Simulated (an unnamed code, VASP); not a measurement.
One calculation of SnO2, two programs

```
Sn O
1.0
     4.71984    0.00000    0.00000
     0.00000    4.72044    0.00000
     0.00000    0.00000    3.18878
Sn O
2 4
Direct
  0.50000 0.50000 0.50000
  0.00000 0.00000 0.00000
  0.30602 0.30613 0.00000
  0.80602 0.19387 0.50000
  0.19398 0.80613 0.50000
  0.69398 0.69387 0.00000
```

Alike in both runs: functional LDA; k mesh 6 × 6 × 8; occupations gaussian, width 0.02 eV; no spin polarisation.

The unnamed code relaxed the structure, and its values are those at the end. VASP's run is a single point on that final structure, the one shown.

```csv
,VASP,unnamed code
version,VASP 6.6.1,unnamed code
potentials or method,"VASP PAW LDA potentials, release 64 (Sn_d, O), cutoff 520 eV","scalar-relativistic, plane waves, PAW"
valence electrons in the cell,52,52
```

```tsv
	VASP	unnamed code	unnamed code less VASP
gap on the k mesh at the Fermi level (eV)	1.21	1.18	-0.029
least direct gap on the mesh (eV)	1.21	1.18	-0.029
pressure (GPa)	1.4	0.0	-1.40
rms of the force components (eV/Å)	0.013	0.000	-0.0127
```

LDA's correlation is that of Perdew and Zunger in VASP and of Perdew and Wang (1992) in the unnamed code.

Cost of the runs:

- unnamed code: 6.1 s of wall time on 4 threads of an AMD EPYC 9R45 (Zen 5), started by `dft run input.yaml --threads 4 --pin off --max-ram 12288MiB --backend cpu --events-out ev --progress --plain --runs-dir out`.

Each run was timed once on a shared host, so it is rough. The unnamed code's time covers its whole relaxation, of 7 steps. The unnamed code was a development build. These times show the scale of the cost.
